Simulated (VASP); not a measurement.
# Ga14SiN16 (a cell with a defect) in VASP: a series of runs, part 2 of 2

VASP 6.6.1. The steps go on from the part before.

## (3) Relaxation of the atoms, PBE, collinear spin

INCAR

```
PREC = Accurate
ENCUT = 520
EDIFF = 1E-6
ISMEAR = 0
SIGMA = 0.01
LREAL = Auto
LASPH = True
NELM = 150
ALGO = Normal
ISIF = 2
LWAVE = False
LCHARG = False
ISPIN = 2
MAGMOM = 0 0 0 0 0 0 0 0 0 0 0 0 0 0 0 0.19 0.01 0.03 0 0.01 0 0 0 0.54 0.02 0.03 0.34 0.45 0.01 0.03 0
LORBIT = 11
NUPDOWN = 2.0
GGA = PE
IBRION = 2
NSW = 100
EDIFFG = -0.03
NCORE = 2
```

KPOINTS

```
Automatic mesh
0
Gamma
  1 1 1
  0.25 0.25 0.25
```

POSCAR

```
Ga14SiN16
1.0
    6.4372426900      0.0000000000      0.0000000000
   -3.2186213500      5.5748157000      0.0000000000
    0.0000000000      0.0000000000     10.4870679900
Si Ga N
1 14 16
Direct
    0.3333333300      0.1666666700      0.2495684300
    0.1666666700      0.3333333300      0.4995684300
    0.3333333300      0.1666666700      0.7495684300
    0.1666666700      0.3333333300      0.9995684300
    0.3333333300      0.6666666700      0.2495684300
    0.1666666700      0.8333333300      0.4995684300
    0.3333333300      0.6666666700      0.7495684300
    0.1666666700      0.8333333300      0.9995684300
    0.8333333300      0.1666666700      0.2495684300
    0.8333333300      0.1666666700      0.7495684300
    0.6666666700      0.3333333300      0.9995684300
    0.8333333300      0.6666666700      0.2495684300
    0.6666666700      0.8333333300      0.4995684300
    0.8333333300      0.6666666700      0.7495684300
    0.6666666700      0.8333333300      0.9995684300
    0.3333333300      0.1666666700      0.4379315700
    0.1666666700      0.3333333300      0.1879315700
    0.3333333300      0.1666666700      0.9379315700
    0.1666666700      0.3333333300      0.6879315700
    0.3333333300      0.6666666700      0.4379315700
    0.1666666700      0.8333333300      0.1879315700
    0.3333333300      0.6666666700      0.9379315700
    0.1666666700      0.8333333300      0.6879315700
    0.8333333300      0.1666666700      0.4379315700
    0.6666666700      0.3333333300      0.1879315700
    0.8333333300      0.1666666700      0.9379315700
    0.6666666700      0.3333333300      0.6879315700
    0.8333333300      0.6666666700      0.4379315700
    0.6666666700      0.8333333300      0.1879315700
    0.8333333300      0.6666666700      0.9379315700
    0.6666666700      0.8333333300      0.6879315700
```

Potentials or basis: VASP PAW PBE potentials, release 64 (Si, Ga_d, N).

Command:

```bash
> cat potpaw_PBE.64/Si/POTCAR potpaw_PBE.64/Ga_d/POTCAR potpaw_PBE.64/N/POTCAR > POTCAR
> mpirun -np 4 vasp_std > vasp.out
```

OUTCAR:

```text
PREC = Accurate
   ENCUT = 520
   EDIFF = 1E-6
   ISMEAR = 0
   LREAL = Auto
   LASPH = True
   NELM = 150
   ISIF = 2
   ISPIN = 2
   LORBIT = 11
   NUPDOWN = 2.0
   GGA = PE
   IBRION = 2
   NSW = 100
   EDIFFG = -0.03

 ion  position               nearest neighbor table
   1  0.333  0.167  0.250-  17 1.97  25 1.97  21 1.97  16 1.98
   2  0.167  0.333  0.500-  16 1.97  24 1.97  20 1.97  19 1.98
   3  0.333  0.167  0.750-  19 1.97  27 1.97  23 1.97  18 1.98
   4  0.167  0.333  1.000-  18 1.97  26 1.97  22 1.97  17 1.98
   5  0.333  0.667  0.250-  21 1.97  29 1.97  17 1.97  20 1.98
   6  0.167  0.833  0.500-  20 1.97  28 1.97  16 1.97  23 1.98
   7  0.333  0.667  0.750-  23 1.97  31 1.97  19 1.97  22 1.98
   8  0.167  0.833  1.000-  22 1.97  30 1.97  18 1.97  21 1.98
   9  0.833  0.167  0.250-  25 1.97  17 1.97  29 1.97  24 1.98
  10  0.833  0.167  0.750-  27 1.97  19 1.97  31 1.97  26 1.98
  11  0.667  0.333  1.000-  26 1.97  18 1.97  30 1.97  25 1.98
  12  0.833  0.667  0.250-  29 1.97  21 1.97  25 1.97  28 1.98
  13  0.667  0.833  0.500-  28 1.97  20 1.97  24 1.97  31 1.98
  14  0.833  0.667  0.750-  31 1.97  23 1.97  27 1.97  30 1.98
  15  0.667  0.833  1.000-  30 1.97  22 1.97  26 1.97  29 1.98
  16  0.333  0.167  0.438-   2 1.97   6 1.97   1 1.98
  17  0.167  0.333  0.188-   1 1.97   9 1.97   5 1.97   4 1.98
[... 605 lines left out ...]
      5     -10.4849      1.00000
      6     -10.4512      1.00000
[... 877 lines left out ...]
    144      10.4201      0.00000
    145      10.5511      0.00000
 Fermi energy:         4.7983003573

 spin component 2

 k-point     1 :       0.2500    0.2500    0.2500
  band No.  band energies     occupation
      1     -11.1661      1.00000
      2     -10.7147      1.00000
      3     -10.6137      1.00000
      4     -10.5410      1.00000
      5     -10.4603      1.00000
      6     -10.4384      1.00000
[... 877 lines left out ...]
    144      10.4688      0.00000
    145      10.5900      0.00000
 [bands above 145 left out]

------------------------ aborting loop because EDIFF is reached ----------------------------------------

  FORCE on cell =-STRESS in cart. coord.  units (eV):
  Direction    XX          YY          ZZ          XY          YZ          ZX
  --------------------------------------------------------------------------------------
  -------------------------------------------------------------------------------------
  Total       -8.1538464     -8.6676284     -1.4702125      0.4439979      0.8664613      1.5006698
  in kB      -34.7127184    -36.9000015     -6.2590183      1.8901968      3.6887162      6.3886816
  external PRESSURE =     -25.9572461 kB  Pullay stress =       0.0000000 kB
[... 46 lines left out ...]
  FREE ENERGIE OF THE ION-ELECTRON SYSTEM (eV)
  ---------------------------------------------------
  free  energy   TOTEN  =      -193.3419888922 eV

  energy  without entropy=     -193.3419888922  energy(sigma->0) =     -193.34198889

 reached required accuracy - stopping structural energy minimisation

 total charge

# of ion       s       p       d       tot
------------------------------------------
    1        0.678   0.882   0.000   1.560
    2        0.786   0.867  10.167  11.820
    3        0.797   0.877  10.169  11.842
    4        0.793   0.860  10.160  11.813
    5        0.788   0.823  10.143  11.754
    6        0.786   0.867  10.167  11.820
[... 23 lines left out ...]
   30        1.237   2.470   0.000   3.707
   31        1.234   2.487   0.000   3.721
--------------------------------------------------
tot         31.600  52.265 142.211 226.076

 magnetization (x)

# of ion       s       p       d       tot
------------------------------------------
    1       -0.001  -0.001   0.000  -0.002
    2       -0.006  -0.008   0.008  -0.005
    3       -0.002  -0.002   0.005   0.001
    4       -0.001   0.000   0.001   0.001
    5       -0.000   0.000   0.000   0.001
    6       -0.006  -0.008   0.008  -0.005
[... 23 lines left out ...]
   30        0.001   0.018   0.000   0.019
   31       -0.001  -0.002   0.000  -0.002
--------------------------------------------------
tot          0.012   1.323   0.061   1.397
```

OSZICAR:

```text
N       E                     dE             d eps       ncg     rms          rms(c)
DAV:   1     0.444564324653E+04    0.44456E+04   -0.10104E+05  4120   0.296E+03
DAV:   2     0.101656571018E+04   -0.34291E+04   -0.32159E+04  3840   0.893E+02
DAV:   3    -0.599246827881E+02   -0.10765E+04   -0.10150E+04  4720   0.306E+02
[... 207 lines left out ...]
DAV:   2    -0.193341982213E+03   -0.45328E-03   -0.46744E-03  5696   0.274E-01    0.240E-02
DAV:   3    -0.193341992692E+03   -0.10479E-04   -0.19213E-04  4960   0.752E-02    0.161E-02
DAV:   4    -0.193341988113E+03    0.45783E-05   -0.34551E-05  5216   0.737E-02    0.981E-03
DAV:   5    -0.193341988424E+03   -0.31101E-06   -0.18970E-05  4928   0.232E-02    0.526E-03
DAV:   6    -0.193341988892E+03   -0.46774E-06   -0.45798E-06  3536   0.141E-02
  19 F= -.19334199E+03 E0= -.19334199E+03  d E =-.813291E-03  mag=     2.0000
```

CONTCAR:

```text
Ga14SiN16
   1.00000000000000
     6.4372426899999997    0.0000000000000000    0.0000000000000000
    -3.2186213499999998    5.5748157000000003    0.0000000000000000
     0.0000000000000000    0.0000000000000000   10.4870679899999999
  Si              Ga              N
     1    14    16
Direct
     0.3245866176680484    0.1622930498789878    0.2515771359177151
     0.1720157181172415    0.3358948309432689    0.4983151010756404
     0.3398978321843965    0.1699487294509241    0.7451618009740323
     0.1679069311256971    0.3318315685227936    0.9979865837670224
     0.3376101553284268    0.6688051209118697    0.2510804884869351
     0.1720139273110478    0.8361194007377512    0.4983150319806068
[... 23 lines left out ...]
     0.8348855205460419    0.6669873550467454    0.9409826825165445
     0.6674413991932182    0.8337210189349629    0.6915538509699228

  0.00000000E+00  0.00000000E+00  0.00000000E+00
  0.00000000E+00  0.00000000E+00  0.00000000E+00
  0.00000000E+00  0.00000000E+00  0.00000000E+00
  0.00000000E+00  0.00000000E+00  0.00000000E+00
  0.00000000E+00  0.00000000E+00  0.00000000E+00
  0.00000000E+00  0.00000000E+00  0.00000000E+00
[... 23 lines left out ...]
  0.00000000E+00  0.00000000E+00  0.00000000E+00
  0.00000000E+00  0.00000000E+00  0.00000000E+00
```

It took 42 min on 4 MPI ranks of Intel Xeon 6975P-C (Granite Rapids), shared host; peak memory 0.33 GiB.

Results:

- Free energy: -193.3420 eV
- Energy gained by relaxing: 48.8 meV/atom
- Ionic steps: 19
- Pressure after relaxing: -2.6 GPa
- Largest force after relaxing: 0.029 eV/Å
- Net moment: 2.00 μB per cell
- Site moments: Si -0.00; Ga -0.01, +0.00, -0.00 (each value once); N +0.24, +0.00, +0.02, -0.00, +0.01, +0.41, +0.25 (each value once) μB
- Valence electrons inside the program's atomic spheres: Si 1.56; Ga 11.82, 11.84, 11.81, 11.75, 11.80, 11.78, 11.85 (each value once); N 3.72, 3.71, 3.73, 3.65, 3.70, 3.67 (each value once)

Forces in eV/Å, atoms in the order of the input:
```
Si  -0.011 -0.006  0.018
Ga  -0.006 -0.005 -0.006
Ga   0.010  0.006 -0.024
Ga   0.003 -0.011  0.014
Ga  -0.017 -0.010  0.002
Ga  -0.007 -0.003 -0.006
Ga   0.017  0.010 -0.005
Ga  -0.008  0.008  0.014
Ga  -0.002  0.001 -0.004
Ga   0.007  0.002 -0.013
Ga  -0.005 -0.003 -0.005
Ga   0.000 -0.002 -0.004
Ga   0.008  0.005 -0.009
Ga   0.005  0.005 -0.013
Ga   0.004  0.002  0.000
N    0.003  0.002 -0.013
N   -0.012  0.004  0.003
N    0.000  0.000  0.009
N   -0.009  0.022 -0.001
N    0.008  0.005  0.007
N   -0.002 -0.012  0.003
N    0.005  0.003 -0.020
N    0.014 -0.018 -0.001
N   -0.003 -0.005  0.023
N   -0.005 -0.003  0.026
N    0.001 -0.008 -0.001
N    0.018  0.011 -0.002
N   -0.006  0.000  0.023
N   -0.012 -0.007  0.017
N   -0.007  0.005 -0.001
N    0.005  0.003 -0.028
```

Step by step:
```csv
step,energy change (eV),largest force (eV/Å),pressure (GPa)
1,0.0000,3.4299,-4.21
2,-1.1234,1.8482,-3.41
3,-1.1544,1.0713,-3.65
4,-1.4105,0.6673,-3.11
5,-1.4107,0.6732,-3.13
6,-1.4770,0.4032,-2.97
7,-1.4839,0.5534,-2.89
8,-1.4985,0.5725,-2.64
9,-1.5003,0.3282,-2.70
10,-1.5082,0.1149,-2.63
11,-1.5085,0.1083,-2.61
12,-1.5115,0.0675,-2.59
13,-1.5116,0.0877,-2.58
14,-1.5128,0.0605,-2.58
15,-1.5129,0.0775,-2.58
16,-1.5135,0.0463,-2.59
17,-1.5135,0.0487,-2.59
18,-1.5142,0.0303,-2.60
19,-1.5143,0.0286,-2.60
```

Final structure:
```
Si Ga N
1.0
     6.43724    0.00000    0.00000
    -3.21862    5.57482    0.00000
     0.00000    0.00000   10.48707
Si Ga N
1 14 16
Direct
  0.32459 0.16229 0.25158
  0.17202 0.33589 0.49832
  0.33990 0.16995 0.74516
  0.16791 0.33183 0.99799
  0.33761 0.66881 0.25108
  0.17201 0.83612 0.49832
  0.33335 0.66668 0.74923
  0.16791 0.83607 0.99799
  0.82625 0.16093 0.25411
  0.83550 0.16986 0.74598
  0.66340 0.33170 0.99698
  0.82625 0.66532 0.25411
  0.66391 0.83196 0.50378
  0.83549 0.66564 0.74598
  0.66740 0.83370 0.99810
  0.30229 0.15115 0.41730
  0.17564 0.32255 0.19040
  0.33229 0.16614 0.93716
  0.17063 0.33400 0.68698
  0.33489 0.66744 0.43745
  0.17564 0.85309 0.19040
  0.33200 0.66600 0.94003
  0.17063 0.83663 0.68698
  0.84732 0.15319 0.43584
  0.63818 0.31909 0.19379
  0.83489 0.16790 0.94098
  0.67091 0.33546 0.69972
  0.84731 0.69412 0.43584
  0.66489 0.83245 0.18634
  0.83489 0.66699 0.94098
  0.66744 0.83372 0.69155
```

Caveat: the k points lie up to 0.56 Å⁻¹ apart; the total moment is fixed, so each spin has its own Fermi level and the state may be an excited one.

## (4) Relaxation of the atoms, PBE, collinear spin

INCAR

```
SYSTEM = Ga14SiN16
PREC = Accurate ; ENCUT = 520
EDIFF = 1E-7 ; ISMEAR = 0
SIGMA = 0.01 ; LREAL = Auto
LASPH = .True. ; NELM = 150
ALGO = Normal ; ISIF = 2
LWAVE = .False. ; LCHARG = .False.
ISPIN = 2 ; MAGMOM = 0.02 0 0 0 0.01 0 0.01 0 0.02 0 0.01 0.01 0.01 0 0 0.22 0.08 0.04 0.01 0.03 0.08 0.03 0.01 0.56 0.12 0.06 0.31 0.48 0.04 0.05 0.02
LORBIT = 11 ; NUPDOWN = 3.0
GGA = PE ; IBRION = 2
NSW = 100 ; EDIFFG = -0.03
NELECT = 267.0 ; NCORE = 2
```

KPOINTS is that of step 3.

POSCAR is that of step 3.

Command:

```bash
> cat potpaw_PBE.64/Si/POTCAR potpaw_PBE.64/Ga_d/POTCAR potpaw_PBE.64/N/POTCAR > POTCAR
> mpirun -np 4 vasp_std > vasp.out
```

Run time: 67 min. Hardware: 4 MPI ranks of Intel Xeon 6975P-C (Granite Rapids), shared host; peak memory 0.34 GiB.

The run converged. Its results:

| Item | Value |
| --- | --- |
| Free energy | -185.0652 eV |
| Energy gained by relaxing | 45.6 meV/atom |
| Ionic steps | 24 |
| Largest force after relaxing | 0.014 eV/Å |
| Net moment | 3.00 μB per cell |
| Site moments | Si +0.03; Ga -0.00, +0.00, +0.01, +0.04 (each value once); N +0.26, +0.08, +0.03, +0.01, +0.02, +0.45, +0.11, +0.04, +0.22 (each value once) μB |
| Valence electrons inside the program's atomic spheres | Si 1.63; Ga 11.85, 11.86, 11.82, 11.73, 11.83, 11.84, 11.78, 11.90 (each value once); N 3.73, 3.75, 3.72, 3.66, 3.74, 3.71, 3.68 (each value once) |

Forces in eV/Å, atoms in the order of the input:
```
Si   0.012  0.007 -0.002
Ga   0.000  0.008 -0.010
Ga   0.000  0.000  0.004
Ga  -0.006 -0.002  0.006
Ga   0.003  0.002 -0.008
Ga   0.007 -0.004 -0.010
Ga   0.005  0.003 -0.005
Ga  -0.005 -0.004  0.006
Ga   0.000  0.000  0.007
Ga   0.003 -0.002  0.006
Ga   0.003  0.002 -0.002
Ga   0.000  0.000  0.007
Ga  -0.009 -0.005  0.001
Ga   0.000  0.003  0.006
Ga   0.007  0.004  0.006
N    0.006  0.004 -0.006
N   -0.003  0.002 -0.011
N   -0.004 -0.002  0.005
N    0.003  0.004 -0.001
N   -0.009 -0.005 -0.007
N    0.000 -0.004 -0.011
N    0.000  0.000  0.006
N    0.005  0.000 -0.001
N   -0.007 -0.001 -0.003
N   -0.005 -0.003 -0.012
N    0.001 -0.001  0.001
N    0.002  0.001  0.012
N   -0.004 -0.005 -0.003
N   -0.001  0.000  0.006
N   -0.001  0.001  0.001
N   -0.003 -0.002  0.011
```

Step by step:
```csv
step,energy change (eV),largest force (eV/Å),pressure (GPa)
1,0.0000,2.5905,2.63
2,-0.9917,1.2952,3.02
3,-1.0309,1.2620,3.29
4,-1.3115,0.7276,3.57
5,-1.3115,0.7290,3.58
6,-1.3755,0.5578,3.38
7,-1.3764,0.4733,3.39
8,-1.3943,0.3135,3.44
9,-1.3946,0.2247,3.44
10,-1.4026,0.1488,3.49
11,-1.4039,0.1438,3.52
12,-1.4074,0.0940,3.55
13,-1.4076,0.1232,3.56
14,-1.4095,0.1146,3.59
15,-1.4095,0.1122,3.59
16,-1.4112,0.0620,3.58
17,-1.4113,0.0912,3.58
18,-1.4128,0.0384,3.58
19,-1.4129,0.0517,3.58
20,-1.4139,0.0493,3.57
21,-1.4140,0.0769,3.56
22,-1.4146,0.0487,3.53
23,-1.4146,0.0365,3.53
24,-1.4148,0.0138,3.53
```

Final structure:
```yaml
crystal:
  lattice:
    - [6.43724, 0.00000, 0.00000]
    - [-3.21862, 5.57482, 0.00000]
    - [0.00000, 0.00000, 10.48707]
  atoms:
    - { symbol: Si, position: [0.32195, 0.16097, 0.25126] }
    - { symbol: Ga, position: [0.17168, 0.33664, 0.49845] }
    - { symbol: Ga, position: [0.34323, 0.17161, 0.74493] }
    - { symbol: Ga, position: [0.16755, 0.33167, 0.99889] }
    - { symbol: Ga, position: [0.32597, 0.66298, 0.25001] }
    - { symbol: Ga, position: [0.17168, 0.83504, 0.49845] }
    - { symbol: Ga, position: [0.33576, 0.66788, 0.74944] }
    - { symbol: Ga, position: [0.16755, 0.83588, 0.99889] }
    - { symbol: Ga, position: [0.83017, 0.17120, 0.25314] }
    - { symbol: Ga, position: [0.83597, 0.17039, 0.74600] }
    - { symbol: Ga, position: [0.66518, 0.33259, 0.99933] }
    - { symbol: Ga, position: [0.83017, 0.65896, 0.25314] }
    - { symbol: Ga, position: [0.66424, 0.83212, 0.50323] }
    - { symbol: Ga, position: [0.83597, 0.66559, 0.74600] }
    - { symbol: Ga, position: [0.66732, 0.83366, 0.00181] }
    - { symbol: N, position: [0.29920, 0.14960, 0.41792] }
    - { symbol: N, position: [0.17844, 0.31678, 0.18912] }
    - { symbol: N, position: [0.33376, 0.16688, 0.93527] }
    - { symbol: N, position: [0.17209, 0.33484, 0.68695] }
    - { symbol: N, position: [0.33615, 0.66808, 0.43907] }
    - { symbol: N, position: [0.17844, 0.86166, 0.18912] }
    - { symbol: N, position: [0.33337, 0.66668, 0.93903] }
    - { symbol: N, position: [0.17208, 0.83724, 0.68695] }
    - { symbol: N, position: [0.84750, 0.15260, 0.43706] }
    - { symbol: N, position: [0.62646, 0.31323, 0.19395] }
    - { symbol: N, position: [0.83426, 0.16616, 0.93950] }
    - { symbol: N, position: [0.67313, 0.33657, 0.69614] }
    - { symbol: N, position: [0.84750, 0.69490, 0.43706] }
    - { symbol: N, position: [0.66337, 0.83168, 0.19006] }
    - { symbol: N, position: [0.83426, 0.66810, 0.93950] }
    - { symbol: N, position: [0.66895, 0.83447, 0.69075] }
```

Caveat: the k points lie up to 0.56 Å⁻¹ apart; the cell carries a net charge on a neutralising background, which shifts energy and pressure; the cell is charged against a uniform background, so pressure and absolute levels hang on convention; the total moment is fixed, so each spin has its own Fermi level and the state may be an excited one.
